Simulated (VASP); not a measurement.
# Bi (P6_3/mmc) in VASP: single point with r2SCAN

Aim: the single point of Bi with r2SCAN.

Program: VASP 6.6.1. These are calculated values, not measurements. Logs are shortened: lines on timing, memory, paths and dates and some standing lists are left out, and cuts for length are marked.

**1. The cell of the first run**

The structure is hexagonal, space group P6_3/mmc (No. 194). The conventional cell has a = 3.524 Å, b = 3.524 Å, c = 5.798 Å, α = 90.00°, β = 90.00°, γ = 120.00°. Bi (site symmetry -6m2) has 12 Bi at 3.52 to 3.54 Å within 4.6 Å.

This isn't the form of Bi at room conditions, which is rhombohedral.

**2. Single point, r2SCAN**

File POSCAR:

```
Bi
1.0
    3.5237269182      0.0000000000      0.0000000000
   -1.7618634591      3.0516370272      0.0000000000
    0.0000000000      0.0000000000      5.7975240373
Bi
2
Direct
    0.3333333333      0.6666666667      0.2500000000
    0.6666666667      0.3333333333      0.7500000000
```

File INCAR.step1:

```
  PREC = Accurate
  ENCUT = 550
  ISMEAR = -1
  SIGMA = 0.1
  LREAL = False
  LASPH = True
  NELM = 120
  NBANDS = 22
  GGA = PE
  ALGO = Normal
  EDIFF = 1E-5
  LWAVE = True
  LCHARG = False
  GGA_COMPAT = False
```

File INCAR.step2:

```
  PREC = Accurate
  ENCUT = 550
  EDIFF = 1E-6
  ISMEAR = -1
  SIGMA = 0.1
  LREAL = False
  LASPH = True
  NELM = 120
  ALGO = Normal
  ISIF = 2
  LWAVE = False
  LCHARG = False
  METAGGA = R2SCAN
  LMIXTAU = True
  NBANDS = 22
  ISTART = 1
  GGA_COMPAT = False
```

File KPOINTS:

```
Automatic mesh
0
Gamma
  5 5 3
```

Potentials or basis: VASP PAW PBE potentials, release 64 (Bi_d).

On the command line:

```bash
cat potpaw_PBE.64/Bi_d/POTCAR > POTCAR
cp INCAR.step1 INCAR
mpirun -np 1 vasp_std > vasp.out
cp INCAR.step2 INCAR
mpirun -np 1 vasp_std > vasp.out
```

OUTCAR:

```text
PREC = Accurate
   ENCUT = 550
   EDIFF = 1E-6
   ISMEAR = -1
   LREAL = False
   LASPH = True
   NELM = 120
   ISIF = 2
   METAGGA = R2SCAN
   ISTART = 1

 ion  position               nearest neighbor table
   1  0.333  0.667  0.250-   2 3.54   2 3.54   2 3.54   2 3.54   2 3.54   2 3.54
   2  0.667  0.333  0.750-   1 3.54   1 3.54   1 3.54   1 3.54   1 3.54   1 3.54

  LATTYP: Found a hexagonal cell.
 ALAT       =     3.5237269182
 C/A-ratio  =     1.6452818768

  Lattice vectors:

 A1 = (   3.5237269182,   0.0000000000,   0.0000000000)
 A2 = (  -1.7618634591,   3.0516370272,   0.0000000000)
 A3 = (   0.0000000000,   0.0000000000,   5.7975240373)

Analysis of symmetry for initial positions (statically):
=====================================================================
 Subroutine PRICEL returns:
 Original cell was already a primitive cell.

 Routine SETGRP: Setting up the symmetry group for a
 hexagonal supercell.

 Subroutine GETGRP returns: Found 24 space group operations
 (whereof 12 operations were pure point group operations)
 out of a pool of 24 trial point group operations.

The static configuration has the point symmetry D_3d.
 The point group associated with its full space group is D_6h.

Analysis of symmetry for dynamics (positions and initial velocities):
=====================================================================
 Subroutine PRICEL returns:
 Original cell was already a primitive cell.

 Routine SETGRP: Setting up the symmetry group for a
 hexagonal supercell.

 Subroutine GETGRP returns: Found 24 space group operations
 (whereof 12 operations were pure point group operations)
 out of a pool of 24 trial point group operations.

The dynamic configuration has the point symmetry D_3d.
 The point group associated with its full space group is D_6h.

 Subroutine INISYM returns: Found 24 space group operations
 (whereof 12 operations are pure point group operations),
 and found     1 'primitive' translations

----------------------------------------------------------------------------------------

                                     Primitive cell

  volume of cell :      62.3416

  direct lattice vectors                    reciprocal lattice vectors
     3.523726918  0.000000000  0.000000000     0.283790436  0.163846485  0.000000000
    -1.761863459  3.051637027  0.000000000     0.000000000  0.327692970  0.000000000
     0.000000000  0.000000000  5.797524037     0.000000000  0.000000000  0.172487426

  length of vectors
     3.523726918  3.523726918  5.797524037     0.327692970  0.327692970  0.172487426

  position of ions in fractional coordinates (direct lattice)
     0.333333333  0.666666667  0.250000000
     0.666666667  0.333333333  0.750000000

  ion indices of the primitive-cell ions
   primitive index   ion index
                 1           1
                 2           2

----------------------------------------------------------------------------------------

 KPOINTS: Automatic mesh

Automatic generation of k-mesh.
 Grid dimensions read from file:
 generate k-points for:    5    5    3

 Generating k-lattice:

  Cartesian coordinates                     Fractional coordinates (reciprocal lattice)
     0.056758087  0.032769297  0.000000000     0.200000000  0.000000000  0.000000000
     0.000000000  0.065538594  0.000000000     0.000000000  0.200000000  0.000000000
     0.000000000  0.000000000  0.057495809     0.000000000  0.000000000  0.333333333

  Length of vectors
     0.065538594  0.065538594  0.057495809

  Shift w.r.t. Gamma in fractional coordinates (k-lattice)
     0.000000000  0.000000000  0.000000000

 Subroutine IBZKPT returns following result:
 ===========================================

 Found     10 irreducible k-points:

 Following reciprocal coordinates:
            Coordinates               Weight
  0.000000  0.000000  0.000000      1.000000
  0.200000  0.000000  0.000000      6.000000
  0.400000  0.000000  0.000000      6.000000
  0.200000  0.200000  0.000000      6.000000
  0.400000  0.200000  0.000000      6.000000
  0.000000  0.000000  0.333333      2.000000
  0.200000  0.000000  0.333333     12.000000
  0.400000  0.000000  0.333333     12.000000
  0.200000  0.200000  0.333333     12.000000
  0.400000  0.200000  0.333333     12.000000
   k-points           NKPTS =     10   k-points in BZ     NKDIM =     10   number of bands    NBANDS=     22
   number of dos      NEDOS =    301   number of ions     NIONS =      2
   total plane-waves  NPLWV =  37632
   dimension x,y,z NGX =    28 NGY =   28 NGZ =   48
   dimension x,y,z NGXF=    56 NGYF=   56 NGZF=   96
   ions per type =               2
   NGX,Y,Z   is equivalent  to a cutoff of  13.21, 13.21, 13.76 a.u.
   NGXF,Y,Z  is equivalent  to a cutoff of  26.42, 26.42, 27.53 a.u.
 SYSTEM =  unknown system
   PREC   = accura    normal or accurate (medium, high low for compatibility)
   ISTART =      1    job   : 0-new  1-cont  2-samecut
   ICHARG =      0    charge: 1-file 2-atom 10-const
   ISPIN  =      1    spin polarized calculation?
   LNONCOLLINEAR =      F non collinear calculations
   LSORBIT =      F    spin-orbit coupling
   LASPH  =      T    aspherical Exc in radial PAW
   ENCUT  =  550.0 eV  40.42 Ry    6.36 a.u.   6.74  6.74 11.09*2*pi/ulx,y,z
   NELM   =    120;   NELMIN=  2; NELMDL=  0     # of ELM steps
   EDIFF  = 0.1E-05   stopping-criterion for ELM
   LREAL  =      F    real-space projection
   EDIFFG = 0.1E-04   stopping-criterion for IOM
   NSW    =      0    number of steps for IOM
   IBRION =     -1    ionic relax: 0-MD 1-quasi-New 2-CG
   NFREE  =      0    steps in history (QN), initial steepest desc. (CG)
   ISIF   =      2    stress and relaxation
   ISYM   =      2    0-nonsym 1-usesym 2-fastsym
   POTIM  = 0.5000    time-step for ionic-motion
   TEBEG  =    0.0;   TEEND  =   0.0 temperature during run
   PSTRESS=    0.0 pullay stress
   NELECT =      30.0000    total number of electrons
   NUPDOWN=      -1.0000    fix difference up-down
   EMIN   =  10.00;   EMAX   =-10.00  energy-range for DOS
   EFERMI =   0.00;   METHOD = LEGACY
   ISMEAR =    -1;   SIGMA  =   0.10  broadening in eV -4-tet -1-fermi 0-gaus
   EFERMI_NEDOS =   21; number of points for ismear=-14 and -15
   IALGO  =     38    algorithm
   IMIX   =      4    mixing-type and parameters
     AMIX     =   0.40;   BMIX     =  1.00
     AMIX_MAG =   1.60;   BMIX_MAG =  1.00
  volume/ion in A,a.u.               =      31.17       210.35
  Fermi-wavevector in a.u.,A,eV,Ry     =   1.282890  2.424310 22.392554  1.645806
  Thomas-Fermi vector in A             =   2.415175
   LORBIT       =      0    0 simple, 1 ext, 2 COOP (PROOUT), +10 PAW based schemes
   METAGGA = R2SCAN    functional components
   LHFCALC =     F    Hartree Fock is set to
   AEXX    =    0.0000 exact exchange contribution
   IVDW    =     0    specifies the selected vdW correction
   LEPSILON=     F    determine dielectric tensor
   LRPA    =     F    only Hartree local field effects (RPA)
 non-spin polarized calculation
  energy-cutoff  :      550.00
  volume of cell :       62.34
 maximum number of plane-waves:      1852
 NGX is ok and might be reduce to    28

 number of electron      30.0000004 magnetization

 Free energy of the ion-electron system (eV)
  ---------------------------------------------------
  ext. energy  EPLUGINS =         0.00000000
  ---------------------------------------------------
  free energy    TOTEN  =      -116.42327313 eV

  energy without entropy =     -116.38280249  energy(sigma->0) =     -116.40303781

 E-fermi :   7.8758     XC(G=0): -11.0892

 val. band max:        7.4630017035   @ k =   0.4000   0.0000   0.3333
 cond. band min:       7.9084050115   @ k =   0.2000   0.0000   0.3333
 fundamental gap:      0.4454033080
 Fermi energy:         7.8757720116

 k-point     1 :       0.0000    0.0000    0.0000
  band No.  band energies     occupation
      1     -15.9317      2.00000
      2     -15.9295      2.00000
      3     -15.9295      2.00000
      4     -15.9220      2.00000
      5     -15.9205      2.00000
      6     -15.9205      2.00000
[... 14 lines left out ...]
     21      18.2368      0.00000
     22      18.9915      0.00000

 k-point     2 :       0.2000    0.0000    0.0000
  band No.  band energies     occupation
      1     -15.9644      2.00000
      2     -15.9256      2.00000
      3     -15.9001      2.00000
      4     -15.8993      2.00000
      5     -15.8950      2.00000
      6     -15.8800      2.00000
[... 14 lines left out ...]
     21      17.6271      0.00000
     22      18.5045      0.00000

 k-point     3 :       0.4000    0.0000    0.0000
  band No.  band energies     occupation
      1     -16.0032      2.00000
      2     -15.9376      2.00000
      3     -15.9368      2.00000
      4     -15.9171      2.00000
      5     -15.8505      2.00000
      6     -15.8503      2.00000
[... 14 lines left out ...]
     21      16.6835      0.00000
     22      18.3251      0.00000

 k-point     4 :       0.2000    0.2000    0.0000
  band No.  band energies     occupation
      1     -15.9409      2.00000
      2     -15.9348      2.00000
      3     -15.9342      2.00000
      4     -15.9064      2.00000
      5     -15.8729      2.00000
      6     -15.8585      2.00000
[... 14 lines left out ...]
     21      17.8010      0.00000
     22      18.3440      0.00000

 k-point     5 :       0.4000    0.2000    0.0000
  band No.  band energies     occupation
      1     -15.9604      2.00000
      2     -15.9519      2.00000
      3     -15.9007      2.00000
      4     -15.8948      2.00000
      5     -15.8642      2.00000
      6     -15.8482      2.00000
[... 14 lines left out ...]
     21      20.2889      0.00000
     22      20.4748      0.00000

 k-point     6 :       0.0000    0.0000    0.3333
  band No.  band energies     occupation
      1     -15.9375      2.00000
      2     -15.9375      2.00000
      3     -15.9297      2.00000
      4     -15.9297      2.00000
      5     -15.9281      2.00000
      6     -15.9233      2.00000
[... 14 lines left out ...]
     21      17.3407      0.00000
     22      18.5558      0.00000

 k-point     7 :       0.2000    0.0000    0.3333
  band No.  band energies     occupation
      1     -15.9582      2.00000
      2     -15.9412      2.00000
      3     -15.9183      2.00000
      4     -15.8973      2.00000
      5     -15.8941      2.00000
      6     -15.8817      2.00000
[... 14 lines left out ...]
     21      17.6593      0.00000
     22      19.7052      0.00000

 k-point     8 :       0.4000    0.0000    0.3333
  band No.  band energies     occupation
      1     -15.9886      2.00000
      2     -15.9587      2.00000
      3     -15.9401      2.00000
      4     -15.9018      2.00000
      5     -15.8846      2.00000
      6     -15.8203      2.00000
[... 14 lines left out ...]
     21      15.5494      0.00000
     22      17.8501      0.00000

 k-point     9 :       0.2000    0.2000    0.3333
  band No.  band energies     occupation
      1     -15.9452      2.00000
      2     -15.9348      2.00000
      3     -15.9273      2.00000
      4     -15.8994      2.00000
      5     -15.8863      2.00000
      6     -15.8518      2.00000
[... 14 lines left out ...]
     21      17.6206      0.00000
     22      18.1187      0.00000

 k-point    10 :       0.4000    0.2000    0.3333
  band No.  band energies     occupation
      1     -15.9462      2.00000
      2     -15.9440      2.00000
      3     -15.9099      2.00000
      4     -15.8996      2.00000
      5     -15.8974      2.00000
      6     -15.8302      2.00000
[... 14 lines left out ...]
     21      16.8918      0.00000
     22      17.3183      0.00000

------------------------ aborting loop because EDIFF is reached ----------------------------------------

  FORCE on cell =-STRESS in cart. coord.  units (eV):
  Direction    XX          YY          ZZ          XY          YZ          ZX
  --------------------------------------------------------------------------------------
  -------------------------------------------------------------------------------------
  Total       -0.4975508     -0.4975508      0.1185352      0.0000000     -0.0000000      0.0000000
  in kB      -12.7870478    -12.7870478      3.0463522      0.0000000     -0.0000000      0.0000000
  external PRESSURE =      -7.5092478 kB  Pullay stress =       0.0000000 kB

 VOLUME and BASIS-vectors are now :
 -----------------------------------------------------------------------------
  energy-cutoff  :      550.00
  volume of cell :       62.34
      direct lattice vectors                 reciprocal lattice vectors
     3.523726918  0.000000000  0.000000000     0.283790436  0.163846485  0.000000000
    -1.761863459  3.051637027  0.000000000     0.000000000  0.327692970  0.000000000
     0.000000000  0.000000000  5.797524037     0.000000000  0.000000000  0.172487426

 POSITION                                       TOTAL-FORCE (eV/Angst)
 -----------------------------------------------------------------------------------
     -0.00000      2.03442      1.44938        -0.000000      0.000000      0.000000
      1.76186      1.01721      4.34814         0.000000      0.000000      0.000000
 -----------------------------------------------------------------------------------
    total drift:                               -0.000000      0.000000     -0.000000

  FREE ENERGIE OF THE ION-ELECTRON SYSTEM (eV)
  ---------------------------------------------------
  free  energy   TOTEN  =      -116.4232731318 eV

  energy  without entropy=     -116.3828024883  energy(sigma->0) =     -116.40303781
```

Run time: 62 s. Hardware: 1 thread of Intel Xeon (Emerald Rapids), shared host; peak memory 0.2 GiB.

What came out:

```yaml
Free_energy: -116.4233 eV
Pressure: -0.8 GPa
Band_gap_on_the_k_mesh: zero (bands 15 and 16 overlap by 5.44 eV)
```

Stress tensor (GPa, compression positive):
```
-1.28  0.00  0.00
 0.00 -1.28  0.00
 0.00  0.00  0.30
```

Caveat: the k points lie up to 0.41 Å⁻¹ apart, too coarse for converged energies and pressures of a metal; the PAW data sets were made with another functional, which shifts forces and pressure a little; spin-orbit coupling is left out, which moves the levels of the heavy elements.

The gap in the log of VASP goes by the Fermi energy; the results here count the filled bands.